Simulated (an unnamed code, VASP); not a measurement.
Mo in VASP and in the unnamed code

Contents of INCAR:

```
PREC     = Accurate       # precision mode
ENCUT    = 400            # plane-wave cutoff, eV
EDIFF    = 1E-6           # SCF threshold, eV
ISMEAR   = 1              # smearing method
SIGMA    = 0.1            # smearing width, eV
LREAL    = F              # projectors in reciprocal space
LASPH    = T              # aspherical terms in the spheres
NELM     = 120            # most SCF steps
ALGO     = Normal         # electronic algorithm
ISIF     = 2              # what is computed and relaxed
LWAVE    = F              # write WAVECAR
LCHARG   = F              # write CHGCAR
LDIPOL   = T            
IDIPOL   = 3            
DIPOL    = 0.5 0.5 0.681
GGA      = PE             # functional
NBANDS   = 66             # bands
GGA_COMPAT= F            
NELMDL   = -8
```

KPOINTS

```
regular mesh
0
Gamma
  8 8 1
```

Contents of POSCAR:

```
Mo
1.0
    4.2272125009      0.0000000000      0.0000000000
    0.0000000000      4.2272125009      0.0000000000
    0.0000000000      0.0000000000     29.1035349734
Mo
8
Direct
    0.0000000000      0.0000000000      0.6048435752
    0.5000000000      0.5000000000      0.5883183203
    0.0000000000      0.5000000000      0.6525052043
    0.5000000000      0.0000000000      0.6525052043
    0.0000000000      0.0000000000      0.7114199190
    0.5000000000      0.5000000000      0.7117871207
    0.0000000000      0.5000000000      0.7631230091
    0.5000000000      0.0000000000      0.7631230091
```

Input for the unnamed code:

```yaml
crystal:
  lattice:
    - [4.2272125009, 0.0, 0.0]
    - [0.0, 4.2272125009, 0.0]
    - [0.0, 0.0, 29.1035349734]
  atoms:
    - { symbol: Mo, position: [0.0, 0.0, 0.6048423956] }
    - { symbol: Mo, position: [0.5, 0.5, 0.5883183126] }
    - { symbol: Mo, position: [0.0, 0.5, 0.6525085679] }
    - { symbol: Mo, position: [0.5, 0.0, 0.6525085679] }
    - { symbol: Mo, position: [0.0, 0.0, 0.7114220676] }
    - { symbol: Mo, position: [0.5, 0.5, 0.7117895405] }
    - { symbol: Mo, position: [0.0, 0.5, 0.7631265252] }
    - { symbol: Mo, position: [0.5, 0.0, 0.7631265252] }
basis:
  ecutwfc: 420
kpoints:
  mp_grid: { grid: [8, 8, 1] }
hamiltonian:
  xc: pbe
  pseudopotentials: { kind: paw, paw: { folder: soft_1 } }
scf:
  occupations: { method: methfessel_paxton, width: 0.1 }
  n_extra_bands: 10
  max_iter: 160
output:
  forces: true
  eigenvalues: true
  write_density: true
  write_potential: true
  elf: true
  volumetric_format: npy
efield:
  axis: 3
  dipole_correction: true
```

Alike in both runs: task single point; functional PBE; k mesh 8 × 8 × 1; occupations methfessel-paxton of order 1, width 0.1 eV; no spin polarisation.

|  | VASP | unnamed code |
| --- | --- | --- |
| version | VASP 6.6.1 | unnamed code |
| potentials or method | VASP PAW PBE potentials, release 64 (Mo_sv) | scalar-relativistic, plane waves, PAW |
| plane-wave cutoff (eV) | 400 | 420 |
| valence electrons in the cell | 112 | 112 |

VASP gave:

```
gap on the k mesh at the Fermi level (eV) : none
rms of the force components (eV/Å)        : 0.547
```

Question: Estimate the unnamed code's values.

Answer: gap on the k mesh at the Fermi level (eV): none; rms of the force components (eV/Å): 0.541.

Atom by atom the forces differ by 0.021 eV/Å (rms over components). A gap of «none» marks a metal or a gap that the smearing closes. The unnamed code's warnings: xc potential rough in thin density.

Run times:

|  | VASP | unnamed code |
| --- | --- | --- |
| wall time | not given | 21 s |
| run on | 1 core | 4 threads |
| processor | virtual AMD Turin | Intel Xeon Platinum 8375C (Ice Lake) |
| launch command | `mpirun -np 1 vasp_std > vasp.out` | `dft run input.yaml --threads 4 --pin off --max-ram 12288MiB --backend cpu --events-out ev --progress --plain --runs-dir out` |

Each run was timed once on a shared host, so it is rough. A run may also have computed things that aren't shown. The unnamed code was a development build.
